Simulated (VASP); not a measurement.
# YN (Fm-3m) in VASP: notebook

Aim: see how the results for YN move with the level of theory and the settings. Levels: PBE-based screened hybrid with 25 % exact exchange, PBEsol-based screened hybrid with 25 % exact exchange. Tasks: single point.

Everything below comes from runs of VASP 6.6.1. Logs are shortened: lines on timing, memory, paths and dates and some standing lists are left out, and cuts for length are marked.

## 1. The cell of the first run

The structure is cubic, space group Fm-3m (No. 225). Conventional cell: a = 4.877 Å, b = 4.877 Å, c = 4.877 Å, α = 90.00°, β = 90.00°, γ = 90.00°. Y (site symmetry m-3m) has 6 N at 2.44 Å within 3.2 Å. N (site symmetry m-3m) has 6 Y at 2.44 Å within 3.2 Å.

## 2. Single point, PBE-based screened hybrid with 25 % exact exchange

The input, POSCAR:

```
YN
1.0
    0.0000000000      2.4385000000      2.4385000000
    2.4385000000      0.0000000000      2.4385000000
    2.4385000000      2.4385000000      0.0000000000
Y N
1 1
Direct
    0.0000000000      0.0000000000      0.0000000000
    0.5000000000      0.5000000000      0.5000000000
```

The input, INCAR.step1:

```
ALGO = Normal
EDIFF = 1E-5
ENCUT = 520
GGA = PE
GGA_COMPAT = False
ISIF = 2
ISMEAR = -1
LASPH = True
LCHARG = False
LREAL = False
LWAVE = True
NBANDS = 15
NELM = 120
PREC = Accurate
SIGMA = 0.05
```

The input, INCAR.step2:

```
AEXX = 0.25
ALGO = Normal
EDIFF = 1E-6
ENCUT = 520
GGA = PE
GGA_COMPAT = False
HFSCREEN = 0.3
ISIF = 2
ISMEAR = -1
ISTART = 1
LASPH = True
LCHARG = False
LHFCALC = True
LREAL = False
LWAVE = False
NBANDS = 15
NELM = 120
PREC = Accurate
PRECFOCK = Normal
SIGMA = 0.05
```

The input, KPOINTS:

```
k-points
0
Gamma
  5 5 5
```

Potentials or basis: VASP PAW PBE potentials, release 64 (Y_sv, N).

Launch:

```sh
cat potpaw_PBE.64/Y_sv/POTCAR potpaw_PBE.64/N/POTCAR > POTCAR
cp INCAR.step1 INCAR
mpirun -np 1 vasp_std > vasp.out
cp INCAR.step2 INCAR
mpirun -np 1 vasp_std > vasp.out
```

OUTCAR:

```text
AEXX = 0.25
   EDIFF = 1E-6
   ENCUT = 520
   GGA = PE
   HFSCREEN = 0.3
   ISIF = 2
   ISMEAR = -1
   ISTART = 1
   LASPH = True
   LHFCALC = True
   LREAL = False
   NELM = 120
   PREC = Accurate
   PRECFOCK = Normal

 ion  position               nearest neighbor table
   1  0.000  0.000  0.000-   2 2.44   2 2.44   2 2.44   2 2.44   2 2.44   2 2.44
   2  0.500  0.500  0.500-   1 2.44   1 2.44   1 2.44   1 2.44   1 2.44   1 2.44

  LATTYP: Found a face centered cubic cell.
 ALAT       =     4.8770000000

  Lattice vectors:

 A1 = (   0.0000000000,   2.4385000000,   2.4385000000)
 A2 = (   2.4385000000,   0.0000000000,   2.4385000000)
 A3 = (   2.4385000000,   2.4385000000,   0.0000000000)

Analysis of symmetry for initial positions (statically):
=====================================================================
 Subroutine PRICEL returns:
 Original cell was already a primitive cell.

 Routine SETGRP: Setting up the symmetry group for a
 face centered cubic supercell.

 Subroutine GETGRP returns: Found 48 space group operations
 (whereof 48 operations were pure point group operations)
 out of a pool of 48 trial point group operations.

The static configuration has the point symmetry O_h .

Analysis of symmetry for dynamics (positions and initial velocities):
=====================================================================
 Subroutine PRICEL returns:
 Original cell was already a primitive cell.

 Routine SETGRP: Setting up the symmetry group for a
 face centered cubic supercell.

 Subroutine GETGRP returns: Found 48 space group operations
 (whereof 48 operations were pure point group operations)
 out of a pool of 48 trial point group operations.

The dynamic configuration has the point symmetry O_h .

 Subroutine INISYM returns: Found 48 space group operations
 (whereof 48 operations are pure point group operations),
 and found     1 'primitive' translations

----------------------------------------------------------------------------------------

                                     Primitive cell

  volume of cell :      29.0000

  direct lattice vectors                    reciprocal lattice vectors
     0.000000000  2.438500000  2.438500000    -0.205044084  0.205044084  0.205044084
     2.438500000  0.000000000  2.438500000     0.205044084 -0.205044084  0.205044084
     2.438500000  2.438500000  0.000000000     0.205044084  0.205044084 -0.205044084

  length of vectors
     3.448559772  3.448559772  3.448559772     0.355146772  0.355146772  0.355146772

  position of ions in fractional coordinates (direct lattice)
     0.000000000  0.000000000  0.000000000
     0.500000000  0.500000000  0.500000000

  ion indices of the primitive-cell ions
   primitive index   ion index
                 1           1
                 2           2

----------------------------------------------------------------------------------------

 KPOINTS: k-points

Automatic generation of k-mesh.
 Grid dimensions read from file:
 generate k-points for:    5    5    5

 Generating k-lattice:

  Cartesian coordinates                     Fractional coordinates (reciprocal lattice)
    -0.041008817  0.041008817  0.041008817     0.200000000  0.000000000  0.000000000
     0.041008817 -0.041008817  0.041008817     0.000000000  0.200000000  0.000000000
     0.041008817  0.041008817 -0.041008817     0.000000000  0.000000000  0.200000000

  Length of vectors
     0.071029354  0.071029354  0.071029354

  Shift w.r.t. Gamma in fractional coordinates (k-lattice)
     0.000000000  0.000000000  0.000000000

 Subroutine IBZKPT returns following result:
 ===========================================

 Found     10 irreducible k-points:

 Following reciprocal coordinates:
            Coordinates               Weight
  0.000000  0.000000  0.000000      1.000000
  0.200000  0.000000  0.000000      8.000000
  0.400000  0.000000  0.000000      8.000000
  0.200000  0.200000  0.000000      6.000000
  0.400000  0.200000  0.000000     24.000000
 -0.400000  0.200000  0.000000     24.000000
 -0.200000  0.200000  0.000000     12.000000
  0.400000  0.400000  0.000000      6.000000
 -0.400000  0.400000  0.000000     12.000000
 -0.400000  0.400000  0.200000     24.000000
   k-points           NKPTS =     10   k-points in BZ     NKDIM =    125   number of bands    NBANDS=     15
   number of dos      NEDOS =    301   number of ions     NIONS =      2
   total plane-waves  NPLWV =  21952
   dimension x,y,z NGX =    28 NGY =   28 NGZ =   28
   dimension x,y,z NGXF=    56 NGYF=   56 NGZF=   56
   ions per type =               1   1
   NGX,Y,Z   is equivalent  to a cutoff of  13.50, 13.50, 13.50 a.u.
   NGXF,Y,Z  is equivalent  to a cutoff of  27.00, 27.00, 27.00 a.u.
 SYSTEM =  unknown system
   PREC   = accura    normal or accurate (medium, high low for compatibility)
   ISTART =      1    job   : 0-new  1-cont  2-samecut
   ICHARG =      0    charge: 1-file 2-atom 10-const
   ISPIN  =      1    spin polarized calculation?
   LNONCOLLINEAR =      F non collinear calculations
   LSORBIT =      F    spin-orbit coupling
   LASPH  =      T    aspherical Exc in radial PAW
   ENCUT  =  520.0 eV  38.22 Ry    6.18 a.u.   6.41  6.41  6.41*2*pi/ulx,y,z
   NELM   =    120;   NELMIN=  2; NELMDL=  0     # of ELM steps
   EDIFF  = 0.1E-05   stopping-criterion for ELM
   LREAL  =      F    real-space projection
   EDIFFG = 0.1E-04   stopping-criterion for IOM
   NSW    =      0    number of steps for IOM
   IBRION =     -1    ionic relax: 0-MD 1-quasi-New 2-CG
   NFREE  =      0    steps in history (QN), initial steepest desc. (CG)
   ISIF   =      2    stress and relaxation
   ISYM   =      3    0-nonsym 1-usesym 2-fastsym
   POTIM  = 0.5000    time-step for ionic-motion
   TEBEG  =    0.0;   TEEND  =   0.0 temperature during run
   PSTRESS=    0.0 pullay stress
   NELECT =      16.0000    total number of electrons
   NUPDOWN=      -1.0000    fix difference up-down
   EMIN   =  10.00;   EMAX   =-10.00  energy-range for DOS
   EFERMI =   0.00;   METHOD = LEGACY
   ISMEAR =    -1;   SIGMA  =   0.05  broadening in eV -4-tet -1-fermi 0-gaus
   EFERMI_NEDOS =   21; number of points for ismear=-14 and -15
   IALGO  =     38    algorithm
   IMIX   =      1    mixing-type and parameters
     AMIX     =   0.40;   BMIX     =  1.00
     AMIX_MAG =   1.60;   BMIX_MAG =  1.00
  volume/ion in A,a.u.               =      14.50        97.85
  Fermi-wavevector in a.u.,A,eV,Ry     =   1.342710  2.537353 24.529520  1.802869
  Thomas-Fermi vector in A             =   2.470842
   LORBIT       =      0    0 simple, 1 ext, 2 COOP (PROOUT), +10 PAW based schemes
   GGA     = PE    functional components
   LHFCALC =     T    Hartree Fock is set to
   PRECFOCK=normal    Normal, Fast or Accurate (Low or Medium for compatibility)
   ENCUT4O =  -1.0   cutoff for four orbital integrals eV
   NKREDX  =     1    reduce k-point grid by
   NKREDY  =     1    reduce k-point grid by
   NKREDZ  =     1    reduce k-point grid by
   AEXX    =    0.2500 exact exchange contribution
   HFSCREEN=    0.3000 screening length (either q_TF or 0.3 A-1)
   HFSCREENC=   0.3000 screening length for correlation (either q_TF or 0.3 A-1)
   ENCUTFOCK=  -1.0 apply spherical cutoff to Coloumb kernel
   IVDW    =     0    specifies the selected vdW correction
   LEPSILON=     F    determine dielectric tensor
   LRPA    =     F    only Hartree local field effects (RPA)
 non-spin polarized calculation
  energy-cutoff  :      520.00
  volume of cell :       29.00
 maximum number of plane-waves:       794
 NGX is ok and might be reduce to    28
  NGX = 20; NGY = 20; NGZ = 20

 number of electron      16.0000002 magnetization

 Free energy of the ion-electron system (eV)
  ---------------------------------------------------
  ext. energy  EPLUGINS =         0.00000000
  ---------------------------------------------------
  free energy    TOTEN  =       -20.75083126 eV

  energy without entropy =      -20.75082986  energy(sigma->0) =      -20.75083056

 E-fermi :   4.2359     XC(G=0):  -9.4287

 val. band max:        3.7048317009   @ k =   0.0000   0.0000   0.0000
 cond. band min:       4.8016394443   @ k =   0.4000   0.4000   0.0000
 fundamental gap:      1.0968077434
 Fermi energy:         4.2359193323

 k-point     1 :       0.0000    0.0000    0.0000
  band No.  band energies     occupation
      1     -39.7509      2.00000
      2     -18.0413      2.00000
      3     -18.0413      2.00000
      4     -18.0413      2.00000
      5     -10.6367      2.00000
      6       3.7048      1.99995
      7       3.7048      1.99995
      8       3.7048      1.99995
      9       7.7971      0.00000
     10       7.7971      0.00000
     11       7.7971      0.00000
     12       8.8419      0.00000
     13       9.8210      0.00000
     14       9.8210      0.00000
     15      15.5485      0.00000

 k-point     2 :       0.2000    0.0000    0.0000
  band No.  band energies     occupation
      1     -39.7055      2.00000
      2     -18.5356      2.00000
      3     -18.0697      2.00000
      4     -18.0697      2.00000
      5      -9.9257      2.00000
      6       1.7521      2.00000
      7       2.6094      2.00000
      8       2.6094      2.00000
      9       8.0742      0.00000
     10       8.7620      0.00000
     11       8.7620      0.00000
     12      10.7566      0.00000
     13      11.6782      0.00000
     14      11.6782      0.00000
     15      17.8847      0.00000
[... 113 lines left out ...]
      3     -18.6298      2.00000
      4     -18.3327      2.00000
      5      -9.7763      2.00000
      6       1.7898      2.00000
      7       1.9373      2.00000
      8       2.5460      2.00000
      9       6.3156      0.00000
     10      11.6417      0.00000
     11      12.3370      0.00000
     12      12.6675      0.00000
     13      13.0875      0.00000
     14      16.4909      0.00000
     15      16.8136      0.00000

 k-point    10 :      -0.4000    0.4000    0.2000
  band No.  band energies     occupation
      1     -39.5866      2.00000
      2     -18.8877      2.00000
      3     -18.5609      2.00000
      4     -18.3535      2.00000
      5      -9.4807      2.00000
      6       1.0124      2.00000
      7       1.8588      2.00000
      8       2.1488      2.00000
      9       7.7485      0.00000
     10      10.0781      0.00000
     11      12.1864      0.00000
     12      12.4618      0.00000
     13      14.1641      0.00000
     14      16.7963      0.00000
     15      17.7395      0.00000

------------------------ aborting loop because EDIFF is reached ----------------------------------------

  FORCE on cell =-STRESS in cart. coord.  units (eV):
  Direction    XX          YY          ZZ          XY          YZ          ZX
  --------------------------------------------------------------------------------------
  -------------------------------------------------------------------------------------
  Total        0.0869443      0.0869443      0.0869443      0.0000000      0.0000000      0.0000000
  in kB        4.8034521      4.8034521      4.8034521      0.0000000      0.0000000      0.0000000
  external PRESSURE =       4.8034521 kB  Pullay stress =       0.0000000 kB

 VOLUME and BASIS-vectors are now :
 -----------------------------------------------------------------------------
  energy-cutoff  :      520.00
  volume of cell :       29.00
      direct lattice vectors                 reciprocal lattice vectors
     0.000000000  2.438500000  2.438500000    -0.205044084  0.205044084  0.205044084
     2.438500000  0.000000000  2.438500000     0.205044084 -0.205044084  0.205044084
     2.438500000  2.438500000  0.000000000     0.205044084  0.205044084 -0.205044084

 POSITION                                       TOTAL-FORCE (eV/Angst)
 -----------------------------------------------------------------------------------
      0.00000      0.00000      0.00000         0.000000     -0.000000     -0.000000
      2.43850      2.43850      2.43850        -0.000000      0.000000      0.000000
 -----------------------------------------------------------------------------------
    total drift:                                0.000000      0.000001     -0.000001

  FREE ENERGIE OF THE ION-ELECTRON SYSTEM (eV)
  ---------------------------------------------------
  free  energy   TOTEN  =       -20.7508312602 eV

  energy  without entropy=      -20.7508298588  energy(sigma->0) =      -20.75083056
```

It took 10 min on 1 thread of AMD EPYC 7R43 (Zen 3), shared host; peak memory 0.24 GiB.

What came out:

```
Free energy            : -20.7508 eV
Pressure               : 0.5 GPa
Band gap on the k mesh : 1.10 eV (least direct gap 1.60 eV)
```

Levels at points of the mesh, in eV from the valence-band top:
| k point | band 6 | band 7 | band 8 | band 9 | band 10 | band 11 |
| --- | --- | --- | --- | --- | --- | --- |
| (0.00, 0.00, 0.00) | 0.00 | 0.00 | 0.00 | 4.09 | 4.09 | 4.09 |

Caveat: the k points lie up to 0.45 Å⁻¹ apart; the PAW data sets were made with another functional, which shifts forces and pressure a little; an odd mesh through Γ misses points on the zone boundary, where band edges can lie.

## 3. Single point, PBEsol-based screened hybrid with 25 % exact exchange

POSCAR is that of step 2.

The input, INCAR.step1:

```
SYSTEM = YN
PREC = Accurate ; ENCUT = 520
EDIFF = 1E-5 ; ISMEAR = -1
SIGMA = 0.05 ; LREAL = .FALSE.
LASPH = .TRUE. ; NELM = 120
ALGO = Normal ; ISIF = 2
LWAVE = .TRUE. ; LCHARG = .FALSE.
NBANDS = 15 ; GGA = PE
GGA_COMPAT = .FALSE.
```

The input, INCAR.step2:

```
SYSTEM = YN
PREC = Accurate ; ENCUT = 520
EDIFF = 1E-6 ; ISMEAR = -1
SIGMA = 0.05 ; LREAL = .FALSE.
LASPH = .TRUE. ; NELM = 120
ALGO = Normal ; ISIF = 2
LWAVE = .FALSE. ; LCHARG = .FALSE.
GGA = PS ; LHFCALC = .TRUE.
AEXX = 0.25 ; HFSCREEN = 0.207
PRECFOCK = Normal ; NBANDS = 15
ISTART = 1 ; GGA_COMPAT = .FALSE.
```

The input, KPOINTS:

```
Automatic mesh
0
G
  5 5 5
  0 0 0
```

Potentials or basis: VASP PAW PBE potentials, release 64 (Y_sv, N).

Launch:

```sh
cat potpaw_PBE.64/Y_sv/POTCAR potpaw_PBE.64/N/POTCAR > POTCAR
cp INCAR.step1 INCAR
mpirun -np 1 vasp_std > vasp.out
cp INCAR.step2 INCAR
mpirun -np 1 vasp_std > vasp.out
```

Run time: 11 min. Hardware: 1 thread of AMD EPYC 7R43 (Zen 3), shared host; peak memory 0.24 GiB.

Results (log left out):

| Item | Value |
| --- | --- |
| Free energy | -21.9286 eV |
| Pressure | -3.0 GPa |
| Band gap on the k mesh | 1.21 eV (least direct gap 1.72 eV) |

Levels at points of the mesh, in eV from the valence-band top:
```tsv
k point	band 4	band 5	band 6	band 7	band 8	band 9	band 10	band 11	band 12	band 13
(0.00, 0.00, 0.00)	-21.76	-14.38	0.00	0.00	0.00	4.26	4.26	4.26	5.28	6.31
```

Caveat: the k points lie up to 0.45 Å⁻¹ apart; the PAW data sets were made with another functional, which shifts forces and pressure a little; an odd mesh through Γ misses points on the zone boundary, where band edges can lie.

## 4. Single point, PBE-based screened hybrid with 25 % exact exchange

This run uses another cell than the first one, of 14.57 Å³/atom.

The input, POSCAR:

```
YN
1.0
    0.0000000000      2.4424370383      2.4424370383
    2.4424370383      0.0000000000      2.4424370383
    2.4424370383      2.4424370383      0.0000000000
Y N
1 1
Direct
    0.0000000000      0.0000000000      0.0000000000
    0.5000000000      0.5000000000      0.5000000000
```

The input, INCAR.step1:

```
ALGO     = Normal         # electronic algorithm
EDIFF    = 1E-5           # SCF threshold, eV
ENCUT    = 520            # plane-wave cutoff, eV
GGA      = PE             # functional
GGA_COMPAT= F            
ISIF     = 2              # what is computed and relaxed
ISMEAR   = -1             # smearing method
LASPH    = T              # aspherical terms in the spheres
LCHARG   = F              # write CHGCAR
LREAL    = F              # projectors in reciprocal space
LWAVE    = T              # write WAVECAR
NBANDS   = 15             # bands
NELM     = 120            # most SCF steps
PREC     = Accurate       # precision mode
SIGMA    = 0.05           # smearing width, eV
```

The input, INCAR.step2:

```
AEXX     = 0.25           # exact-exchange fraction
ALGO     = Normal         # electronic algorithm
EDIFF    = 1E-6           # SCF threshold, eV
ENCUT    = 520            # plane-wave cutoff, eV
GGA      = PE             # functional
GGA_COMPAT= F            
HFSCREEN = 0.3            # screening, 1/A
ISIF     = 2              # what is computed and relaxed
ISMEAR   = -1             # smearing method
ISTART   = 1            
LASPH    = T              # aspherical terms in the spheres
LCHARG   = F              # write CHGCAR
LHFCALC  = T              # exact exchange
LREAL    = F              # projectors in reciprocal space
LWAVE    = F              # write WAVECAR
NBANDS   = 15             # bands
NELM     = 120            # most SCF steps
PREC     = Accurate       # precision mode
PRECFOCK = Normal       
SIGMA    = 0.05           # smearing width, eV
```

The input, KPOINTS:

```
k-points
0
Gamma
  5 5 5
```

Launch:

```sh
cat potpaw_PBE.64/Y_sv/POTCAR potpaw_PBE.64/N/POTCAR > POTCAR
cp INCAR.step1 INCAR
mpirun -np 1 vasp_std > vasp.out
cp INCAR.step2 INCAR
mpirun -np 1 vasp_std > vasp.out
```

Run time: 10 min. Hardware: 1 thread of AMD EPYC 7R43 (Zen 3), shared host; peak memory 0.24 GiB.

It converged, with:

| Item | Value |
| --- | --- |
| Free energy | -20.7510 eV |
| Pressure | -0.4 GPa |
| Band gap on the k mesh | 1.10 eV (least direct gap 1.61 eV) |

Levels at points of the mesh, in eV from the valence-band top:
| k point | band 5 | band 6 | band 7 | band 8 | band 9 | band 10 | band 11 | band 12 |
| --- | --- | --- | --- | --- | --- | --- | --- | --- |
| (0.00, 0.00, 0.00) | -14.33 | 0.00 | 0.00 | 0.00 | 4.08 | 4.08 | 4.08 | 5.09 |

Caveat: the k points lie up to 0.45 Å⁻¹ apart; the PAW data sets were made with another functional, which shifts forces and pressure a little; an odd mesh through Γ misses points on the zone boundary, where band edges can lie.

## 5. Summary

```csv
level,cell,screening parameter,gap on the mesh (eV),pressure (GPa)
PBE-based screened hybrid with 25 % exact exchange,"a = 3.449 Å, angles 60.0°, 2 atoms",0.3 1/Å,1.10,0.5
PBEsol-based screened hybrid with 25 % exact exchange,"a = 3.449 Å, angles 60.0°, 2 atoms",0.207 1/Å,1.21,-3.0
PBE-based screened hybrid with 25 % exact exchange,"a = 3.454 Å, angles 60.0°, 2 atoms",0.3 1/Å,1.10,-0.4
```

Alike in all rows: task single point; potentials or basis VASP PAW PBE potentials, release 64 (Y_sv, N); no spin polarisation; k mesh 5 × 5 × 5; cutoff (eV) 520; smearing fermi-dirac 0.05 eV.

Caveats: all runs use coarse meshes; the PAW data sets were made with another functional, which shifts forces and pressure a little; an odd mesh through Γ misses points on the zone boundary, where band edges can lie.

Total energies depend on the potentials used, so only differences within one code and one set of settings carry meaning.
